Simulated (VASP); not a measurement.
A run of VASP 6.6.1 is set up as follows.

The input INCAR:

```
SYSTEM = WSeS
PREC = Accurate ; ENCUT = 400
EDIFF = 1E-6 ; ISMEAR = 0
SIGMA = 0.04 ; LREAL = .FALSE.
LASPH = .TRUE. ; NELM = 120
ALGO = Normal ; ISIF = 2
LWAVE = .FALSE. ; LCHARG = .TRUE.
LDIPOL = .TRUE. ; IDIPOL = 3
DIPOL = 0.5 0.5 0.619 ; GGA = PS
IVDW = 12 ; LELF = .TRUE.
LVHAR = .TRUE. ; LVACPOTAV = .TRUE.
NBANDS = 20 ; GGA_COMPAT = .FALSE.
NELMDL = -8
```

The input KPOINTS:

```
regular mesh
0
G
  12 12 1
  0 0 0
```

File POSCAR:

```
WSeS
1.0
    3.1524268963      0.0000000000      0.0000000000
   -1.5762134482      2.7300817757      0.0000000000
    0.0000000000      0.0000000000     24.5400000000
S W Se
1 1 1
Direct
    0.0000000000      0.0000000000      0.5540226627
    0.3333333333      0.6666666667      0.6169799530
    0.0000000000      0.0000000000      0.6872453337
```

Potentials or basis: VASP PAW PBE potentials, release 64 (S, W_sv, Se).

Launch:

```console
$ cat potpaw_PBE.64/S/POTCAR potpaw_PBE.64/W_sv/POTCAR potpaw_PBE.64/Se/POTCAR > POTCAR
$ mpirun -np 1 vasp_std > vasp.out
```

Estimate the band gap on the k mesh.

1.75 eV, indirect (least direct gap 2.07 eV).

Predict the largest force.

0.139 eV/Å.

What does it give for the dispersion energy per atom?

-0.277 eV.

Forces in eV/Å, atoms in the order of the input:
```
S    0.000  0.000 -0.139
W    0.000  0.000  0.063
Se   0.000  0.000  0.076
```

Caveat: the PAW data sets were made with another functional, which shifts forces and pressure a little; spin-orbit coupling is left out, which moves the levels of the heavy elements.

The PBEsol+D3(BJ) single point behind this (3 atoms in its input) needed 86 s (wall time) on one MPI rank of Intel Xeon Platinum 8259CL (Skylake/Cascade Lake). The host was shared, so the time is rough.
